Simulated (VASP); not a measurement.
# Si5C3 (P6_3/mcm) in VASP: single point with PBE

Aim: the single point of Si5C3 with PBE.

Everything below comes from runs of VASP 6.6.1. Logs are shortened: lines on timing, memory, paths and dates and some standing lists are left out, and cuts for length are marked.

### 1 The cell of the first run

It takes space group P6_3/mcm (No. 193, hexagonal). The conventional cell has a = 7.165 Å, b = 7.165 Å, c = 4.329 Å, α = 90.00°, β = 90.00°, γ = 120.00°. Si (site symmetry m2m) has 4 C at 1.90 to 2.16 Å within 2.5 Å. Si (site symmetry 32) has 8 Si at 2.16 to 2.87 Å and 6 C at 2.89 Å within 2.9 Å. C (site symmetry m2m) has 4 Si at 1.90 to 2.16 Å within 2.5 Å.

### 2 Single point, PBE

Contents of INCAR:

```
ALGO = Normal ; EDIFF = 1E-6
ENCUT = 600 ; GGA = PE
GGA_COMPAT = False ; ISIF = 2
ISMEAR = 0 ; LASPH = True
LCHARG = False ; LREAL = False
LWAVE = False ; NBANDS = 46
NELM = 120 ; PREC = Accurate
SIGMA = 0.2
```

Contents of KPOINTS:

```
k-points
0
Gamma
  3 3 3
```

Contents of POSCAR:

```
Si5C3
1.0
    7.1654556272      0.0000000000      0.0000000000
   -3.5827278136      6.2054666028      0.0000000000
    0.0000000000      0.0000000000      4.3294247507
Si C
10 6
Direct
    0.7329706818      0.7329706818      0.2500000000
    0.2670293182      0.0000000000      0.2500000000
    0.0000000000      0.2670293182      0.2500000000
    0.6666666667      0.3333333333      0.5000000000
    0.6666666667      0.3333333333      0.0000000000
    0.7329706818      0.0000000000      0.7500000000
    0.0000000000      0.7329706818      0.7500000000
    0.2670293182      0.2670293182      0.7500000000
    0.3333333333      0.6666666667      0.0000000000
    0.3333333333      0.6666666667      0.5000000000
    0.7368830414      0.0000000000      0.2500000000
    0.0000000000      0.7368830414      0.2500000000
    0.2631169586      0.2631169586      0.2500000000
    0.7368830414      0.7368830414      0.7500000000
    0.0000000000      0.2631169586      0.7500000000
    0.2631169586      0.0000000000      0.7500000000
```

Potentials or basis: VASP PAW PBE potentials, release 64 (Si, C).

On the command line:

```sh
$ cat potpaw_PBE.64/Si/POTCAR potpaw_PBE.64/C/POTCAR > POTCAR
$ mpirun -np 1 vasp_std > vasp.out
```

OUTCAR:

```text
EDIFF = 1E-6
   ENCUT = 600
   GGA = PE
   ISIF = 2
   ISMEAR = 0
   LASPH = True
   LREAL = False
   NELM = 120
   PREC = Accurate

 ion  position               nearest neighbor table
   1  0.733  0.733  0.250-  11 1.90  12 1.90  14 2.16  14 2.16   4 2.87   5 2.87   9 2.87  10 2.87
                             6 2.89   6 2.89   7 2.89   7 2.89
   2  0.267  0.000  0.250-  12 1.90  13 1.90  16 2.16  16 2.16   9 2.87  10 2.87   4 2.87   5 2.87
                             7 2.89   7 2.89   8 2.89   8 2.89
   3  0.000  0.267  0.250-  11 1.90  13 1.90  15 2.16  15 2.16   4 2.87   5 2.87   9 2.87  10 2.87
                             6 2.89   6 2.89   8 2.89   8 2.89
   4  0.667  0.333  0.500-   5 2.16   5 2.16   6 2.87   3 2.87   7 2.87   2 2.87   1 2.87   8 2.87
[... 13 lines left out ...]
  11  0.737  0.000  0.250-   1 1.90   3 1.90   6 2.16   6 2.16
  12  0.000  0.737  0.250-   2 1.90   1 1.90   7 2.16   7 2.16
  13  0.263  0.263  0.250-   2 1.90   3 1.90   8 2.16   8 2.16
  14  0.737  0.737  0.750-   6 1.90   7 1.90   1 2.16   1 2.16
  15  0.000  0.263  0.750-   6 1.90   8 1.90   3 2.16   3 2.16
  16  0.263  0.000  0.750-   8 1.90   7 1.90   2 2.16   2 2.16

  LATTYP: Found a hexagonal cell.
 ALAT       =     7.1654556272
 C/A-ratio  =     0.6042078796

  Lattice vectors:

 A1 = (   7.1654556272,   0.0000000000,   0.0000000000)
 A2 = (  -3.5827278136,   6.2054666028,   0.0000000000)
 A3 = (   0.0000000000,   0.0000000000,   4.3294247507)

Analysis of symmetry for initial positions (statically):
=====================================================================
 Subroutine PRICEL returns:
 Original cell was already a primitive cell.

 Routine SETGRP: Setting up the symmetry group for a
 hexagonal supercell.

 Subroutine GETGRP returns: Found 24 space group operations
 (whereof 12 operations were pure point group operations)
 out of a pool of 24 trial point group operations.

The static configuration has the point symmetry D_3d.
 The point group associated with its full space group is D_6h.

Analysis of symmetry for dynamics (positions and initial velocities):
=====================================================================
 Subroutine PRICEL returns:
 Original cell was already a primitive cell.

 Routine SETGRP: Setting up the symmetry group for a
 hexagonal supercell.

 Subroutine GETGRP returns: Found 24 space group operations
 (whereof 12 operations were pure point group operations)
 out of a pool of 24 trial point group operations.

The dynamic configuration has the point symmetry D_3d.
 The point group associated with its full space group is D_6h.
[... 108 lines left out ...]
   EDIFF  = 0.1E-05   stopping-criterion for ELM
   LREAL  =      F    real-space projection
[... 7 lines left out ...]
   TEBEG  =    0.0;   TEEND  =   0.0 temperature during run
   PSTRESS=    0.0 pullay stress
   NELECT =      64.0000    total number of electrons
   NUPDOWN=      -1.0000    fix difference up-down
   EMIN   =  10.00;   EMAX   =-10.00  energy-range for DOS
   EFERMI =   0.00;   METHOD = LEGACY
   ISMEAR =     0;   SIGMA  =   0.20  broadening in eV -4-tet -1-fermi 0-gaus
   EFERMI_NEDOS =   21; number of points for ismear=-14 and -15
   IALGO  =     38    algorithm
   IMIX   =      4    mixing-type and parameters
     AMIX     =   0.40;   BMIX     =  1.00
     AMIX_MAG =   1.60;   BMIX_MAG =  1.00
  volume/ion in A,a.u.               =      12.03        81.19
  Fermi-wavevector in a.u.,A,eV,Ry     =   1.134102  2.143141 17.499632  1.286187
  Thomas-Fermi vector in A             =   2.270805
   LORBIT       =      0    0 simple, 1 ext, 2 COOP (PROOUT), +10 PAW based schemes
   GGA     = PE    functional components
   LHFCALC =     F    Hartree Fock is set to
   AEXX    =    0.0000 exact exchange contribution
   IVDW    =     0    specifies the selected vdW correction
   LEPSILON=     F    determine dielectric tensor
   LRPA    =     F    only Hartree local field effects (RPA)
 non-spin polarized calculation
 Gauss-broadening in eV      SIGMA  =   0.20
  energy-cutoff  :      600.00
  volume of cell :      192.51
 maximum number of plane-waves:      6467
 NGX is ok and might be reduce to    60
   NGX = 29   NGY = 29   NGZ = 17

 number of electron      63.9999996 magnetization

 Free energy of the ion-electron system (eV)
  ---------------------------------------------------
  ext. energy  EPLUGINS =         0.00000000
  ---------------------------------------------------
  free energy    TOTEN  =       -91.59199800 eV

  energy without entropy =      -91.54498102  energy(sigma->0) =      -91.56848951

 E-fermi :   8.4956     XC(G=0): -11.1844

 val. band max:        8.2956345062   @ k =   0.3333   0.0000   0.0000
 cond. band min:       8.6578896503   @ k =   0.0000   0.0000   0.3333
 fundamental gap:      0.3622551441
 Fermi energy:         8.4955589068

 k-point     1 :       0.0000    0.0000    0.0000
  band No.  band energies     occupation
      1      -7.0600      2.00000
      2      -5.0175      2.00000
      3      -5.0175      2.00000
      4      -2.8646      2.00000
      5      -2.7363      2.00000
      6      -2.7363      2.00000
[... 271 lines left out ...]
     43      12.1504      0.00000
     44      12.9209      0.00000
 [bands above 44 left out]

------------------------ aborting loop because EDIFF is reached ----------------------------------------

  FORCE on cell =-STRESS in cart. coord.  units (eV):
  Direction    XX          YY          ZZ          XY          YZ          ZX
  --------------------------------------------------------------------------------------
  -------------------------------------------------------------------------------------
  Total       -0.2049834     -0.2049834      0.6040209      0.0000000      0.0000000      0.0000000
  in kB       -1.7060075     -1.7060075      5.0270601      0.0000000      0.0000000      0.0000000
  external PRESSURE =       0.5383484 kB  Pullay stress =       0.0000000 kB

 VOLUME and BASIS-vectors are now :
 -----------------------------------------------------------------------------
  energy-cutoff  :      600.00
  volume of cell :      192.51
      direct lattice vectors                 reciprocal lattice vectors
     7.165455627  0.000000000  0.000000000     0.139558467  0.080574118  0.000000000
    -3.582727814  6.205466603  0.000000000     0.000000000  0.161148237  0.000000000
     0.000000000  0.000000000  4.329424751     0.000000000  0.000000000  0.230977568

 POSITION                                       TOTAL-FORCE (eV/Angst)
 -----------------------------------------------------------------------------------
      2.62603      4.54843      1.08236         0.009912      0.017168      0.000000
      1.91339      0.00000      1.08236        -0.019824      0.000000     -0.000000
     -0.95669      1.65704      1.08236         0.009912     -0.017168      0.000000
      3.58273      2.06849      2.16471         0.000000      0.000000      0.000000
      3.58273      2.06849      0.00000         0.000000      0.000000      0.000000
      5.25207      0.00000      3.24707         0.019824      0.000000      0.000000
[... 8 lines left out ...]
     -0.94268      1.63276      3.24707         0.015801     -0.027368      0.000000
      1.88535      0.00000      3.24707        -0.031602      0.000000      0.000000
 -----------------------------------------------------------------------------------
    total drift:                                0.000000      0.000000      0.000000

  FREE ENERGIE OF THE ION-ELECTRON SYSTEM (eV)
  ---------------------------------------------------
  free  energy   TOTEN  =       -91.5919980006 eV

  energy  without entropy=      -91.5449810171  energy(sigma->0) =      -91.56848951
```

stdout:

```text
POSCAR found type information on POSCAR SiC
 POSCAR found :  2 types and      16 ions
 scaLAPACK will be used
 LDA part: xc-table for (Slater+PW92), standard interpolation
 POSCAR, INCAR and KPOINTS ok, starting setup
 FFT: planning ... GRIDC
 FFT: planning ... GRID_SOFT
 FFT: planning ... GRID
 WAVECAR not read
 entering main loop
```

Run time: 1.9 min. Hardware: 1 thread of Intel Xeon 8481C, shared host; peak memory 0.35 GiB.

Results:

- Free energy: -91.5920 eV
- Pressure: 0.1 GPa
- Largest force: 0.032 eV/Å
- Band gap on the k mesh: zero (bands 32 and 33 overlap by 0.62 eV)

Forces in eV/Å, atoms in the order of the input:
```
Si   0.010  0.017  0.000
Si  -0.020  0.000  0.000
Si   0.010 -0.017  0.000
Si   0.000  0.000  0.000
Si   0.000  0.000  0.000
Si   0.020  0.000  0.000
Si  -0.010  0.017  0.000
Si  -0.010 -0.017  0.000
Si   0.000  0.000  0.000
Si   0.000  0.000  0.000
C    0.032  0.000  0.000
C   -0.016  0.027  0.000
C   -0.016 -0.027  0.000
C    0.016  0.027  0.000
C    0.016 -0.027  0.000
C   -0.032  0.000  0.000
```

Levels at points of the mesh, in eV from the Fermi level:
```
           k point  band 30  band 31  band 32  band 33  band 34  band 35
(0.00, 0.00, 0.00)    -0.53    -0.31    -0.31    -0.29    -0.29     1.05
```

Caveat: the k points lie up to 0.48 Å⁻¹ apart, too coarse for converged energies and pressures of a metal; semilocal functionals underestimate gaps, and a narrow one can read as zero.

The gap in the log of VASP goes by the Fermi energy; the results here count the filled bands.